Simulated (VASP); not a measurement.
# Tb4WO (P-3m1) in VASP: further runs

Tb4WO is run at these levels: PBE; tasks: single point.

All numbers are computed with VASP 6.6.1; they aren't measurements. Logs are shortened: lines on timing, memory, paths and dates and some standing lists are left out, and cuts for length are marked.

## Step 1: The cell of the first run

It takes space group P-3m1 (No. 164, trigonal). Conventional cell: a = 3.483 Å, b = 3.483 Å, c = 13.349 Å, α = 90.00°, β = 90.00°, γ = 120.00°. Within 3.2 Å of Tb (site symmetry 3m) lie 3 O at 2.43 Å. Within 3.9 Å of Tb (site symmetry 3m) lie 3 W at 2.96 Å and 9 Tb at 3.48 to 3.73 Å. W (site symmetry -3m) has 6 Tb at 2.96 Å and 6 W at 3.48 Å within 3.9 Å. Within 3.2 Å of O (site symmetry -3m) lie 6 Tb at 2.43 Å.

The cell was built from a structure type or drawn by symmetry, and may not be a known phase.

## Step 2: Single point, PBE

INCAR

```
PREC = Accurate ; ENCUT = 600
EDIFF = 1E-6 ; ISMEAR = 0
SIGMA = 0.2 ; LREAL = F
LASPH = T ; NELM = 200
ALGO = Normal ; ISIF = 2
LWAVE = F ; LCHARG = F
GGA = PE ; NBANDS = 37
GGA_COMPAT = F ; LMAXMIX = 6
```

KPOINTS

```
Automatic mesh
0
Gamma
  5 5 2
```

POSCAR

```
Tb4WO
1.0
    3.4826367624      0.0000000000      0.0000000000
   -1.7413183812      3.0160519084      0.0000000000
    0.0000000000      0.0000000000     13.3485523977
Tb W O
4 1 1
Direct
    0.3333333333      0.6666666667      0.8976919627
    0.3333333333      0.6666666667      0.3374827696
    0.6666666667      0.3333333333      0.6625172304
    0.6666666667      0.3333333333      0.1023080373
    0.0000000000      0.0000000000      0.5000000000
    0.0000000000      0.0000000000      0.0000000000
```

Potentials or basis: VASP PAW PBE potentials, release 64 (Tb_3, W_sv, O), 4f in core.

The run is started by

```
> cat potpaw_PBE.64/Tb_3/POTCAR potpaw_PBE.64/W_sv/POTCAR potpaw_PBE.64/O/POTCAR > POTCAR
> mpirun -np 1 vasp_std > vasp.out
```

OUTCAR:

```text
PREC = Accurate
   ENCUT = 600
   EDIFF = 1E-6
   ISMEAR = 0
   LREAL = F
   LASPH = T
   NELM = 200
   ISIF = 2
   GGA = PE

 ion  position               nearest neighbor table
   1  0.333  0.667  0.898-   6 2.43   6 2.43   6 2.43   4 3.39   4 3.39   4 3.39   3 3.73   3 3.73
                             3 3.73
   2  0.333  0.667  0.337-   5 2.96   5 2.96   5 2.96   4 3.73   4 3.73   4 3.73
   3  0.667  0.333  0.663-   5 2.96   5 2.96   5 2.96   1 3.73   1 3.73   1 3.73
   4  0.667  0.333  0.102-   6 2.43   6 2.43   6 2.43   1 3.39   1 3.39   1 3.39   2 3.73   2 3.73
                             2 3.73
   5  0.000  0.000  0.500-   2 2.96   3 2.96   3 2.96   2 2.96   3 2.96   2 2.96
   6  0.000  0.000  0.000-   1 2.43   4 2.43   4 2.43   1 2.43   4 2.43   1 2.43

  LATTYP: Found a hexagonal cell.
 ALAT       =     3.4826367624
 C/A-ratio  =     3.8328867776

  Lattice vectors:

 A1 = (   3.4826367624,   0.0000000000,   0.0000000000)
 A2 = (  -1.7413183812,   3.0160519084,   0.0000000000)
 A3 = (   0.0000000000,   0.0000000000,  13.3485523977)

Analysis of symmetry for initial positions (statically):
=====================================================================
 Subroutine PRICEL returns:
 Original cell was already a primitive cell.

 Routine SETGRP: Setting up the symmetry group for a
 hexagonal supercell.

 Subroutine GETGRP returns: Found 12 space group operations
 (whereof 12 operations were pure point group operations)
 out of a pool of 24 trial point group operations.

The static configuration has the point symmetry D_3d.

Analysis of symmetry for dynamics (positions and initial velocities):
=====================================================================
 Subroutine PRICEL returns:
 Original cell was already a primitive cell.

 Routine SETGRP: Setting up the symmetry group for a
 hexagonal supercell.

 Subroutine GETGRP returns: Found 12 space group operations
 (whereof 12 operations were pure point group operations)
 out of a pool of 24 trial point group operations.

The dynamic configuration has the point symmetry D_3d.

 Subroutine INISYM returns: Found 12 space group operations
 (whereof 12 operations are pure point group operations),
 and found     1 'primitive' translations

----------------------------------------------------------------------------------------

                                     Primitive cell

  volume of cell :     140.2107

  direct lattice vectors                    reciprocal lattice vectors
     3.482636762  0.000000000  0.000000000     0.287138760  0.165779640  0.000000000
    -1.741318381  3.016051908  0.000000000     0.000000000  0.331559280  0.000000000
     0.000000000  0.000000000 13.348552398     0.000000000  0.000000000  0.074914490

  length of vectors
     3.482636762  3.482636762 13.348552398     0.331559280  0.331559280  0.074914490

  position of ions in fractional coordinates (direct lattice)
     0.333333333  0.666666667  0.897691963
     0.333333333  0.666666667  0.337482770
     0.666666667  0.333333333  0.662517230
     0.666666667  0.333333333  0.102308037
     0.000000000  0.000000000  0.500000000
     0.000000000  0.000000000  0.000000000

  ion indices of the primitive-cell ions
   primitive index   ion index
                 1           1
                 2           2
                 3           3
                 4           4
                 5           5
                 6           6

----------------------------------------------------------------------------------------

 KPOINTS: Automatic mesh

Automatic generation of k-mesh.
 Grid dimensions read from file:
 generate k-points for:    5    5    2

 Generating k-lattice:

  Cartesian coordinates                     Fractional coordinates (reciprocal lattice)
     0.057427752  0.033155928  0.000000000     0.200000000  0.000000000  0.000000000
     0.000000000  0.066311856  0.000000000     0.000000000  0.200000000  0.000000000
     0.000000000  0.000000000  0.037457245     0.000000000  0.000000000  0.500000000

  Length of vectors
     0.066311856  0.066311856  0.037457245

  Shift w.r.t. Gamma in fractional coordinates (k-lattice)
     0.000000000  0.000000000  0.000000000

 Subroutine IBZKPT returns following result:
 ===========================================

 Found     10 irreducible k-points:

 Following reciprocal coordinates:
            Coordinates               Weight
  0.000000  0.000000  0.000000      1.000000
  0.200000 -0.000000  0.000000      6.000000
  0.400000 -0.000000  0.000000      6.000000
  0.200000  0.200000  0.000000      6.000000
  0.400000  0.200000  0.000000      6.000000
  0.000000  0.000000  0.500000      1.000000
  0.200000 -0.000000  0.500000      6.000000
  0.400000 -0.000000  0.500000      6.000000
  0.200000  0.200000  0.500000      6.000000
  0.400000  0.200000  0.500000      6.000000
   k-points           NKPTS =     10   k-points in BZ     NKDIM =     10   number of bands    NBANDS=     37
[... 33 lines left out ...]
   EFERMI_NEDOS =   21; number of points for ismear=-14 and -15
   IALGO  =     38    algorithm
   IMIX   =      4    mixing-type and parameters
     AMIX     =   0.40;   BMIX     =  1.00
     AMIX_MAG =   1.60;   BMIX_MAG =  1.00
  volume/ion in A,a.u.               =      23.37       157.70
  Fermi-wavevector in a.u.,A,eV,Ry     =   1.205620  2.278291 19.776335  1.453520
  Thomas-Fermi vector in A             =   2.341311
   LORBIT       =      0    0 simple, 1 ext, 2 COOP (PROOUT), +10 PAW based schemes
   GGA     = PE    functional components
   LHFCALC =     F    Hartree Fock is set to
   AEXX    =    0.0000 exact exchange contribution
   IVDW    =     0    specifies the selected vdW correction
   LEPSILON=     F    determine dielectric tensor
   LRPA    =     F    only Hartree local field effects (RPA)
 non-spin polarized calculation
 Gauss-broadening in eV      SIGMA  =   0.20
  energy-cutoff  :      600.00
  volume of cell :      140.21
 maximum number of plane-waves:      4708
 NGX is ok and might be reduce to    28
   NGX = 13   NGY = 13   NGZ = 53

 number of electron      56.0000000 magnetization

 Free energy of the ion-electron system (eV)
  ---------------------------------------------------
  ext. energy  EPLUGINS =         0.00000000
  ---------------------------------------------------
  free energy    TOTEN  =       -39.30733076 eV

  energy without entropy =      -39.13467365  energy(sigma->0) =      -39.22100220

 E-fermi :   4.5853     XC(G=0): -10.6590

 val. band max:        4.5763615897   @ k =   0.0000   0.0000   0.5000
 cond. band min:       4.6872074635   @ k =   0.4000   0.2000   0.5000
 fundamental gap:      0.1108458738
 Fermi energy:         4.5853495293

 k-point     1 :       0.0000    0.0000    0.0000
  band No.  band energies     occupation
      1     -68.8308      2.00000
      2     -33.0498      2.00000
      3     -33.0498      2.00000
      4     -32.9027      2.00000
      5     -19.0322      2.00000
      6     -17.9881      2.00000
[... 29 lines left out ...]
     36       6.8874      0.00000
     37       7.5589      0.00000

 k-point     2 :       0.2000   -0.0000    0.0000
  band No.  band energies     occupation
      1     -68.8294      2.00000
      2     -33.0880      2.00000
      3     -33.0595      2.00000
      4     -32.8982      2.00000
      5     -18.9631      2.00000
      6     -18.1740      2.00000
[... 29 lines left out ...]
     36       7.2448      0.00000
     37       7.6817      0.00000

 k-point     3 :       0.4000   -0.0000    0.0000
  band No.  band energies     occupation
      1     -68.8271      2.00000
      2     -33.1493      2.00000
      3     -33.0751      2.00000
      4     -32.8910      2.00000
      5     -19.0391      2.00000
      6     -18.5330      2.00000
[... 29 lines left out ...]
     36       7.6047      0.00000
     37       8.2642      0.00000
[... 201 lines left out ...]
 k-point     9 :       0.2000    0.2000    0.5000
  band No.  band energies     occupation
      1     -68.8275      2.00000
      2     -33.1279      2.00000
      3     -33.0820      2.00000
      4     -32.8923      2.00000
      5     -18.9498      2.00000
      6     -18.3873      2.00000
[... 29 lines left out ...]
     36       7.3727      0.00000
     37       7.4692      0.00000

 k-point    10 :       0.4000    0.2000    0.5000
  band No.  band energies     occupation
      1     -68.8264      2.00000
      2     -33.1470      2.00000
      3     -33.1013      2.00000
      4     -32.8887      2.00000
      5     -18.9822      2.00000
      6     -18.5064      2.00000
[... 29 lines left out ...]
     36       7.3792      0.00000
     37       7.7916      0.00000

------------------------ aborting loop because EDIFF is reached ----------------------------------------

  FORCE on cell =-STRESS in cart. coord.  units (eV):
  Direction    XX          YY          ZZ          XY          YZ          ZX
  --------------------------------------------------------------------------------------
  -------------------------------------------------------------------------------------
  Total        0.2802270      0.2802270      0.4932763     -0.0000000      0.0000000      0.0000000
  in kB        3.2021331      3.2021331      5.6366318     -0.0000000      0.0000000      0.0000000
  external PRESSURE =       4.0136326 kB  Pullay stress =       0.0000000 kB

 VOLUME and BASIS-vectors are now :
 -----------------------------------------------------------------------------
  energy-cutoff  :      600.00
  volume of cell :      140.21
      direct lattice vectors                 reciprocal lattice vectors
     3.482636762  0.000000000  0.000000000     0.287138760  0.165779640  0.000000000
    -1.741318381  3.016051908  0.000000000     0.000000000  0.331559280  0.000000000
     0.000000000  0.000000000 13.348552398     0.000000000  0.000000000  0.074914490

 POSITION                                       TOTAL-FORCE (eV/Angst)
 -----------------------------------------------------------------------------------
     -0.00000      2.01070     11.98289         0.000000      0.000000     -0.033753
     -0.00000      2.01070      4.50491         0.000000      0.000000     -0.007091
      1.74132      1.00535      8.84365        -0.000000      0.000000      0.007091
      1.74132      1.00535      1.36566         0.000000     -0.000000      0.033753
      0.00000      0.00000      6.67428        -0.000000      0.000000      0.000000
      0.00000      0.00000      0.00000        -0.000000      0.000000      0.000000
 -----------------------------------------------------------------------------------
    total drift:                               -0.000000      0.000000      0.000000

  FREE ENERGIE OF THE ION-ELECTRON SYSTEM (eV)
  ---------------------------------------------------
  free  energy   TOTEN  =       -39.3073307575 eV

  energy  without entropy=      -39.1346736499  energy(sigma->0) =      -39.22100220
```

Wall time 76 s (1 thread of Intel Xeon Platinum 8488C (Sapphire Rapids), shared host); peak memory 0.29 GiB.

Results:

| Item | Value |
| --- | --- |
| Free energy | -39.3073 eV |
| Pressure | 0.4 GPa |
| Largest force | 0.034 eV/Å |
| Band gap on the k mesh | zero (bands 28 and 29 overlap by 0.09 eV) |

Forces in eV/Å, atoms in the order of the input:
```
Tb   0.000  0.000 -0.034
Tb   0.000  0.000 -0.007
Tb   0.000  0.000  0.007
Tb   0.000  0.000  0.034
W    0.000  0.000  0.000
O    0.000  0.000  0.000
```

Caveat: the k points lie up to 0.42 Å⁻¹ apart; spin-orbit coupling is left out, which moves the levels of the heavy elements; the 4f electrons are frozen in the core, so they carry no moment and show no levels; the run has no spin polarisation.

## Step 3: Single point, PBE

This run uses another cell than the first one, of 23.46 Å³/atom.

INCAR

```
SYSTEM = Tb4WO
ALGO = Normal
EDIFF = 1E-6
ENCUT = 600
GGA = PE
GGA_COMPAT = .False.
ISIF = 2
ISMEAR = 0
LASPH = .True.
LCHARG = .False.
LMAXMIX = 6
LREAL = .False.
LWAVE = .False.
NBANDS = 37
NELM = 200
PREC = Accurate
SIGMA = 0.2
```

KPOINTS

```
k-points
0
Gamma
  5 5 2
  0 0 0
```

POSCAR

```
Tb4WO
1.0
    3.4784885269      0.0000000000      0.0000000000
   -1.7392442635      3.0124594311      0.0000000000
    0.0000000000      0.0000000000     13.4305058760
Tb W O
4 1 1
Direct
    0.3333333333      0.6666666667      0.8368814735
    0.3333333333      0.6666666667      0.3976509056
    0.6666666667      0.3333333333      0.6023490944
    0.6666666667      0.3333333333      0.1631185265
    0.0000000000      0.0000000000      0.0000000000
    0.0000000000      0.0000000000      0.5000000000
```

Potentials or basis: VASP PAW PBE potentials, release 64 (Tb_3, W_sv, O), 4f in core.

The run is started by

```
> cat potpaw_PBE.64/Tb_3/POTCAR potpaw_PBE.64/W_sv/POTCAR potpaw_PBE.64/O/POTCAR > POTCAR
> mpirun -np 1 vasp_std > vasp.out
```

It took 81 s on 1 thread of Intel Xeon Platinum 8488C (Sapphire Rapids), shared host; peak memory 0.29 GiB.

It converged, with:

| Quantity | Value |
| --- | --- |
| Free energy | -39.3080 eV |
| Pressure | 0.0 GPa |
| Largest force | 0.047 eV/Å |
| Band gap on the k mesh | zero (bands 28 and 29 overlap by 0.09 eV) |

Forces on the atoms (eV/Å):
```
Tb   0.000  0.000  0.047
Tb   0.000  0.000  0.006
Tb   0.000  0.000 -0.006
Tb   0.000  0.000 -0.047
W    0.000  0.000  0.000
O    0.000  0.000  0.000
```

Stress tensor (GPa, compression positive):
```
 0.06  0.00  0.00
 0.00  0.06  0.00
 0.00  0.00 -0.11
```

Levels at points of the mesh, in eV from the Fermi level:
```csv
k point,band 25,band 26,band 27,band 28,band 29,band 30,band 31,band 32
"(0.00, 0.00, 0.00)",-0.73,-0.42,-0.42,0.02,0.02,0.55,1.08,1.70
"(0.00, 0.00, 0.50)",-1.10,-0.42,-0.42,0.02,0.02,0.79,0.93,1.66
```

Caveat: the k points lie up to 0.42 Å⁻¹ apart; spin-orbit coupling is left out, which moves the levels of the heavy elements; the 4f electrons are frozen in the core, so they carry no moment and show no levels; the run has no spin polarisation. With open d or f shells a metallic result of PBE can be an artefact of self-interaction; +U or a hybrid may open a gap.

## Step 4: Single point, PBE, collinear spin

This run uses another cell than the first one, of 23.22 Å³/atom.

INCAR

```
SYSTEM = Tb4WO
PREC     = Accurate       ! precision mode
ENCUT    = 600            ! plane-wave cutoff, eV
EDIFF    = 1E-6           ! SCF threshold, eV
ISMEAR   = 0              ! smearing method
SIGMA    = 0.1            ! smearing width, eV
LREAL    = .FALSE.        ! projectors in reciprocal space
LASPH    = .TRUE.         ! aspherical terms in the spheres
NELM     = 200            ! most SCF steps
ALGO     = Normal         ! electronic algorithm
ISIF     = 2              ! what is computed and relaxed
LWAVE    = .FALSE.        ! write WAVECAR
LCHARG   = .FALSE.        ! write CHGCAR
ISPIN    = 2              ! spin polarisation
MAGMOM   = 0 0 0 0 0.72 0 ! initial moments
LORBIT   = 11             ! projections on sites
LMAXMIX  = 6              ! l up to which the mixer works
GGA      = PE             ! functional
NBANDS   = 41             ! bands
GGA_COMPAT= .FALSE.      
KPAR     = 4
```

KPOINTS

```
Automatic mesh
0
G
  12 12 4
  0 0 0
```

POSCAR

```
Tb4WO
1.0
    3.4395059235      0.0000000000      0.0000000000
   -1.7197529617      2.9786995062      0.0000000000
    0.0000000000      0.0000000000     13.5965176617
Tb W O
4 1 1
Direct
    0.3333333333      0.6666666667      0.8979079006
    0.3333333333      0.6666666667      0.3343591839
    0.6666666667      0.3333333333      0.6656408161
    0.6666666667      0.3333333333      0.1020920994
    0.0000000000      0.0000000000      0.5000000000
    0.0000000000      0.0000000000      0.0000000000
```

The run is started by

```
> cat potpaw_PBE.64/Tb_3/POTCAR potpaw_PBE.64/W_sv/POTCAR potpaw_PBE.64/O/POTCAR > POTCAR
> mpirun -np 4 vasp_std > vasp.out
```

Wall time 4 min (4 MPI ranks of AMD EPYC 9R45 (Zen 5), shared host); peak memory 0.84 GiB.

Results (log left out):

| Quantity | Value |
| --- | --- |
| Free energy | -39.2667 eV |
| Pressure | 0.3 GPa |
| Largest force | 0.074 eV/Å |
| Band gap on the k mesh | zero (filled and empty bands overlap) |
| Net moment | 0.00 μB per cell |
| Valence electrons inside the program's atomic spheres | Tb 8.06, 8.12 (each value once); W 11.83; O 4.99 |

Forces on the atoms (eV/Å):
```
Tb   0.000  0.000 -0.074
Tb   0.000  0.000  0.060
Tb   0.000  0.000 -0.060
Tb   0.000  0.000  0.074
W    0.000  0.000  0.000
O    0.000  0.000  0.000
```

Stress tensor (GPa, compression positive):
```
0.33 0.00 0.00
0.00 0.33 0.00
0.00 0.00 0.20
```

Levels at points of the mesh, in eV from the Fermi level:
Spin up:
```tsv
k point	band 25	band 26	band 27	band 28	band 29	band 30	band 31	band 32
(0.00, 0.00, 0.00)	-0.79	-0.33	-0.33	0.16	0.16	0.41	1.02	1.71
(0.50, 0.00, 0.00)	-1.44	-0.71	-0.10	0.07	0.21	0.43	0.60	1.64
(0.00, 0.00, 0.50)	-1.14	-0.32	-0.32	0.16	0.16	0.71	0.79	1.68
(0.50, 0.00, 0.50)	-1.34	-0.71	-0.10	-0.05	0.26	0.44	0.74	1.32
```
Spin down:
| k point | band 24 | band 25 | band 26 | band 27 | band 28 | band 29 | band 30 | band 31 | band 32 | band 33 |
| --- | --- | --- | --- | --- | --- | --- | --- | --- | --- | --- |
| (0.00, 0.00, 0.00) | -2.30 | -0.79 | -0.32 | -0.32 | 0.16 | 0.16 | 0.41 | 1.02 | 1.71 | 1.71 |
| (0.50, 0.00, 0.00) | -1.69 | -1.44 | -0.71 | -0.10 | 0.07 | 0.21 | 0.43 | 0.60 | 1.64 | 1.71 |
| (0.00, 0.00, 0.50) | -2.01 | -1.13 | -0.32 | -0.32 | 0.17 | 0.17 | 0.71 | 0.79 | 1.68 | 1.68 |
| (0.50, 0.00, 0.50) | -1.74 | -1.34 | -0.71 | -0.09 | -0.05 | 0.26 | 0.44 | 0.74 | 1.32 | 2.08 |

Caveat: the magnetic or orbital state may not be the lowest; spin-orbit coupling is left out, which moves the levels of the heavy elements; the 4f electrons are frozen in the core, so they carry no moment and show no levels. With open d or f shells a metallic result of PBE can be an artefact of self-interaction; +U or a hybrid may open a gap.

## Step 5: Overview

| spin | cell | k mesh | smearing | gap on the mesh (eV) | pressure (GPa) | largest force (eV/Å) |
| --- | --- | --- | --- | --- | --- | --- |
| off | a = 3.483, b = 3.483, c = 13.349 Å, angles 90.0, 90.0, 120.0°, 6 atoms, atomic positions A | 5 × 5 × 2 | gaussian 0.2 eV | none | 0.4 | 0.03 |
| off | a = 3.478, b = 3.478, c = 13.431 Å, angles 90.0, 90.0, 120.0°, 6 atoms, atomic positions A | 5 × 5 × 2 | gaussian 0.2 eV | none | 0.0 | 0.05 |
| collinear | a = 3.440, b = 3.440, c = 13.597 Å, angles 90.0, 90.0, 120.0°, 6 atoms, atomic positions B | 12 × 12 × 4 | gaussian 0.1 eV | none | 0.3 | 0.07 |

Alike in all rows: task single point; level PBE; potentials or basis VASP PAW PBE potentials, release 64 (Tb_3, W_sv, O), 4f in core; cutoff (eV) 600.

Caveats: some runs use coarse meshes; spin-orbit coupling is left out, which moves the levels of the heavy elements; the 4f electrons are frozen in the core, so they carry no moment and show no levels; the magnetic or orbital state may not be the lowest (at least some runs).

Absolute energies hang on the potentials; compare differences alone.
